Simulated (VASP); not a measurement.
# CsBr (P4/mmm) in VASP: a series of runs

Runs on CsBr. Level: PBE. Tasks: single point.

All numbers are computed with VASP 6.6.1; they aren't measurements. Logs are shortened: lines on timing, memory, paths and dates and some standing lists are left out, and cuts for length are marked.

## 1. The cell of the first run

It takes space group P4/mmm (No. 123, tetragonal). Conventional cell: a = 4.341 Å, b = 4.341 Å, c = 4.178 Å, α = 90.00°, β = 90.00°, γ = 90.00°. Within 4.9 Å of Cs (site symmetry 4/mmm) lie 8 Br at 3.71 Å and 6 Cs at 4.18 to 4.34 Å. Within 4.9 Å of Br (site symmetry 4/mmm) lie 8 Cs at 3.71 Å and 6 Br at 4.18 to 4.34 Å.

## 2. Single point, PBE

INCAR

```
SYSTEM = CsBr
  PREC = Accurate
  ENCUT = 500
  EDIFF = 1E-6
  ISMEAR = 0
  SIGMA = 0.05
  LREAL = .FALSE.
  LASPH = .TRUE.
  NELM = 120
  ALGO = Normal
  ISIF = 2
  LWAVE = .FALSE.
  LCHARG = .FALSE.
  GGA = PE
  NBANDS = 15
  GGA_COMPAT = .FALSE.
```

KPOINTS

```
regular mesh
0
G
  5 5 5
  0 0 0
```

POSCAR

```
CsBr
1.0
    4.3409547019      0.0000000000      0.0000000000
    0.0000000000      4.3409547019      0.0000000000
    0.0000000000      0.0000000000      4.1781689006
Cs Br
1 1
Direct
    0.0000000000      0.0000000000      0.0000000000
    0.5000000000      0.5000000000      0.5000000000
```

Potentials or basis: VASP PAW PBE potentials, release 64 (Cs_sv, Br).

Command:

```console
$ cat potpaw_PBE.64/Cs_sv/POTCAR potpaw_PBE.64/Br/POTCAR > POTCAR
$ mpirun -np 1 vasp_std > vasp.out
```

OUTCAR:

```text
SYSTEM = CsBr
   PREC = Accurate
   ENCUT = 500
   EDIFF = 1E-6
   ISMEAR = 0
   LREAL = .FALSE.
   LASPH = .TRUE.
   NELM = 120
   ISIF = 2
   GGA = PE

 ion  position               nearest neighbor table
   1  0.000  0.000  0.000-
   2  0.500  0.500  0.500-

  LATTYP: Found a simple tetragonal cell.
 ALAT       =     4.3409547019
 C/A-ratio  =     0.9625000000

  Lattice vectors:

 A1 = (   4.3409547019,   0.0000000000,   0.0000000000)
 A2 = (   0.0000000000,   4.3409547019,   0.0000000000)
 A3 = (   0.0000000000,   0.0000000000,   4.1781689006)

Analysis of symmetry for initial positions (statically):
=====================================================================
 Subroutine PRICEL returns:
 Original cell was already a primitive cell.

 Routine SETGRP: Setting up the symmetry group for a
 simple tetragonal supercell.

 Subroutine GETGRP returns: Found 16 space group operations
 (whereof 16 operations were pure point group operations)
 out of a pool of 16 trial point group operations.

The static configuration has the point symmetry D_4h.

Analysis of symmetry for dynamics (positions and initial velocities):
=====================================================================
 Subroutine PRICEL returns:
 Original cell was already a primitive cell.

 Routine SETGRP: Setting up the symmetry group for a
 simple tetragonal supercell.

 Subroutine GETGRP returns: Found 16 space group operations
 (whereof 16 operations were pure point group operations)
 out of a pool of 16 trial point group operations.

The dynamic configuration has the point symmetry D_4h.

 Subroutine INISYM returns: Found 16 space group operations
 (whereof 16 operations are pure point group operations),
 and found     1 'primitive' translations

----------------------------------------------------------------------------------------

                                     Primitive cell

  volume of cell :      78.7329

  direct lattice vectors                    reciprocal lattice vectors
     4.340954702  0.000000000  0.000000000     0.230364072  0.000000000  0.000000000
     0.000000000  4.340954702  0.000000000     0.000000000  0.230364072  0.000000000
     0.000000000  0.000000000  4.178168901     0.000000000  0.000000000  0.239339295

  length of vectors
     4.340954702  4.340954702  4.178168901     0.230364072  0.230364072  0.239339295

  position of ions in fractional coordinates (direct lattice)
     0.000000000  0.000000000  0.000000000
     0.500000000  0.500000000  0.500000000
[... 80 lines left out ...]
   PSTRESS=    0.0 pullay stress
   NELECT =      16.0000    total number of electrons
   NUPDOWN=      -1.0000    fix difference up-down
   EMIN   =  10.00;   EMAX   =-10.00  energy-range for DOS
   EFERMI =   0.00;   METHOD = LEGACY
   ISMEAR =     0;   SIGMA  =   0.05  broadening in eV -4-tet -1-fermi 0-gaus
   EFERMI_NEDOS =   21; number of points for ismear=-14 and -15
   IALGO  =     38    algorithm
   IMIX   =      4    mixing-type and parameters
     AMIX     =   0.40;   BMIX     =  1.00
     AMIX_MAG =   1.60;   BMIX_MAG =  1.00
  volume/ion in A,a.u.               =      39.37       265.66
  Fermi-wavevector in a.u.,A,eV,Ry     =   0.962489  1.818841 12.604247  0.926386
  Thomas-Fermi vector in A             =   2.091953
   LORBIT       =      0    0 simple, 1 ext, 2 COOP (PROOUT), +10 PAW based schemes
   GGA     = PE    functional components
   LHFCALC =     F    Hartree Fock is set to
   AEXX    =    0.0000 exact exchange contribution
   IVDW    =     0    specifies the selected vdW correction
   LEPSILON=     F    determine dielectric tensor
   LRPA    =     F    only Hartree local field effects (RPA)
 non-spin polarized calculation
 Gauss-broadening in eV      SIGMA  =   0.05
  energy-cutoff  :      500.00
  volume of cell :       78.73
 maximum number of plane-waves:      2029
 NGX is ok and might be reduce to    32
   NGX = 15   NGY = 15   NGZ = 15

 number of electron      16.0000001 magnetization

 Free energy of the ion-electron system (eV)
  ---------------------------------------------------
  ext. energy  EPLUGINS =         0.00000000
  ---------------------------------------------------
  free energy    TOTEN  =        -5.99883794 eV

  energy without entropy =       -5.99883794  energy(sigma->0) =       -5.99883794

 E-fermi :   0.0469     XC(G=0):  -8.0744

 val. band max:       -0.1940833440   @ k =   0.0000   0.0000   0.0000
 cond. band min:       4.2031759942   @ k =   0.0000   0.0000   0.0000
 fundamental gap:      4.3972593382
 Fermi energy:         0.0468519525

 k-point     1 :       0.0000    0.0000    0.0000
  band No.  band energies     occupation
      1     -20.0821      2.00000
      2     -12.6619      2.00000
      3      -6.6996      2.00000
      4      -6.6996      2.00000
      5      -6.6159      2.00000
      6      -0.3408      2.00000
      7      -0.3408      2.00000
      8      -0.1941      2.00000
      9       4.2032      0.00000
     10       4.5713      0.00000
     11       4.6755      0.00000
     12       8.6139      0.00000
     13       8.9403      0.00000
     14       8.9403      0.00000
[... 293 lines left out ...]
      2     -12.5031      2.00000
      3      -7.1432      2.00000
      4      -7.0250      2.00000
      5      -7.0118      2.00000
      6      -1.3561      2.00000
      7      -1.3296      2.00000
      8      -1.1826      2.00000
      9       6.9323      0.00000
     10       7.6305      0.00000
     11       7.7533      0.00000
     12       8.4518      0.00000
     13       8.6251      0.00000
     14       8.6927      0.00000
     15      11.4008      0.00000

------------------------ aborting loop because EDIFF is reached ----------------------------------------

  FORCE on cell =-STRESS in cart. coord.  units (eV):
  Direction    XX          YY          ZZ          XY          YZ          ZX
  --------------------------------------------------------------------------------------
  -------------------------------------------------------------------------------------
  Total        0.3929342      0.3929342      0.8320597      0.0000000      0.0000000      0.0000000
  in kB        7.9960210      7.9960210     16.9320124      0.0000000      0.0000000      0.0000000
  external PRESSURE =      10.9746848 kB  Pullay stress =       0.0000000 kB

 VOLUME and BASIS-vectors are now :
 -----------------------------------------------------------------------------
  energy-cutoff  :      500.00
  volume of cell :       78.73
      direct lattice vectors                 reciprocal lattice vectors
     4.340954702  0.000000000  0.000000000     0.230364072  0.000000000  0.000000000
     0.000000000  4.340954702  0.000000000     0.000000000  0.230364072  0.000000000
     0.000000000  0.000000000  4.178168901     0.000000000  0.000000000  0.239339295

 POSITION                                       TOTAL-FORCE (eV/Angst)
 -----------------------------------------------------------------------------------
      0.00000      0.00000      0.00000         0.000000      0.000000      0.000000
      2.17048      2.17048      2.08908         0.000000      0.000000      0.000000
 -----------------------------------------------------------------------------------
    total drift:                                0.000000      0.000000     -0.000000

  FREE ENERGIE OF THE ION-ELECTRON SYSTEM (eV)
  ---------------------------------------------------
  free  energy   TOTEN  =        -5.9988379359 eV

  energy  without entropy=       -5.9988379359  energy(sigma->0) =       -5.99883794
```

OSZICAR:

```text
N       E                     dE             d eps       ncg     rms          rms(c)
DAV:   1     0.881342794465E+02    0.88134E+02   -0.63659E+03   540   0.878E+02
DAV:   2     0.766801183934E+00   -0.87367E+02   -0.80947E+02   823   0.151E+02
DAV:   3    -0.620199993921E+01   -0.69688E+01   -0.69438E+01   659   0.472E+01
DAV:   4    -0.626253944123E+01   -0.60540E-01   -0.60529E-01   694   0.524E+00
DAV:   5    -0.626286504725E+01   -0.32561E-03   -0.32560E-03   659   0.399E-01    0.180E+00
DAV:   6    -0.603287356738E+01    0.22999E+00   -0.21582E-01   638   0.247E+00    0.105E+00
DAV:   7    -0.599588350010E+01    0.36990E-01   -0.12571E-01   673   0.182E+00    0.604E-01
DAV:   8    -0.599889871652E+01   -0.30152E-02   -0.13262E-02   596   0.672E-01    0.110E-01
DAV:   9    -0.599874076000E+01    0.15796E-03   -0.12987E-03   708   0.195E-01    0.665E-02
DAV:  10    -0.599883414787E+01   -0.93388E-04   -0.18692E-04   561   0.890E-02    0.163E-02
DAV:  11    -0.599883889022E+01   -0.47423E-05   -0.27276E-05   624   0.308E-02    0.937E-03
DAV:  12    -0.599883779856E+01    0.10917E-05   -0.41747E-06   624   0.122E-02    0.165E-03
DAV:  13    -0.599883793590E+01   -0.13734E-06   -0.38983E-07   312   0.345E-03
   1 F= -.59988379E+01 E0= -.59988379E+01  d E =-.187146E-13
```

stdout:

```text
POSCAR found type information on POSCAR CsBr
 POSCAR found :  2 types and       2 ions
 scaLAPACK will be used
 LDA part: xc-table for (Slater+PW92), standard interpolation
 POSCAR, INCAR and KPOINTS ok, starting setup
 FFT: planning ... GRIDC
 FFT: planning ... GRID_SOFT
 FFT: planning ... GRID
 WAVECAR not read
 entering main loop
```

Run time: 21 s. Hardware: 1 thread of Intel Xeon 8259CL, shared host; peak memory 0.18 GiB.

Results:

| Property | Result |
| --- | --- |
| Free energy | -5.9988 eV |
| Pressure | 1.1 GPa |
| Band gap on the k mesh | 4.40 eV |

Levels at points of the mesh, in eV from the valence-band top:
```csv
k point,band 4,band 5,band 6,band 7,band 8,band 9,band 10,band 11,band 12,band 13
"(0.00, 0.00, 0.00)",-6.51,-6.42,-0.15,-0.15,0.00,4.40,4.77,4.87,8.81,9.13
```

Caveat: spin-orbit coupling is left out, which moves the levels of the heavy elements.

## 3. Single point, PBE

INCAR

```
SYSTEM = CsBr
PREC = Accurate ; ENCUT = 500
EDIFF = 1E-6 ; ISMEAR = 0
SIGMA = 0.05 ; LREAL = .FALSE.
LASPH = .TRUE. ; NELM = 120
ALGO = Normal ; ISIF = 2
LWAVE = .FALSE. ; LCHARG = .TRUE.
GGA = PE ; LELF = .TRUE.
LVHAR = .TRUE. ; NBANDS = 15
GGA_COMPAT = .FALSE.
```

KPOINTS is that of step 2.

POSCAR

```
CsBr
1.0
    4.2337264923      0.0000000000      0.0000000000
    0.0000000000      4.2337264923      0.0000000000
    0.0000000000      0.0000000000      4.3924912357
Cs Br
1 1
Direct
    0.0000000000      0.0000000000      0.0000000000
    0.5000000000      0.5000000000      0.5000000000
```

Potentials or basis: VASP PAW PBE potentials, release 64 (Cs_sv, Br).

Command:

```console
$ cat potpaw_PBE.64/Cs_sv/POTCAR potpaw_PBE.64/Br/POTCAR > POTCAR
$ mpirun -np 1 vasp_std > vasp.out
```

Run time: 19 s. Hardware: 1 thread of Intel Xeon 8259CL, shared host; peak memory 0.18 GiB.

The run converged. Its results:

```yaml
Free_energy: -5.9993 eV
Pressure: 1.1 GPa
Band_gap_on_the_k_mesh: 4.45 eV
```

Stress tensor (GPa, compression positive):
```
1.38 0.00 0.00
0.00 1.38 0.00
0.00 0.00 0.53
```

Levels at points of the mesh, in eV from the valence-band top:
```csv
k point,band 5,band 6,band 7,band 8,band 9,band 10,band 11,band 12
"(0.00, 0.00, 0.00)",-6.40,-0.13,0.00,0.00,4.45,4.85,4.90,8.98
```

Caveat: spin-orbit coupling is left out, which moves the levels of the heavy elements.
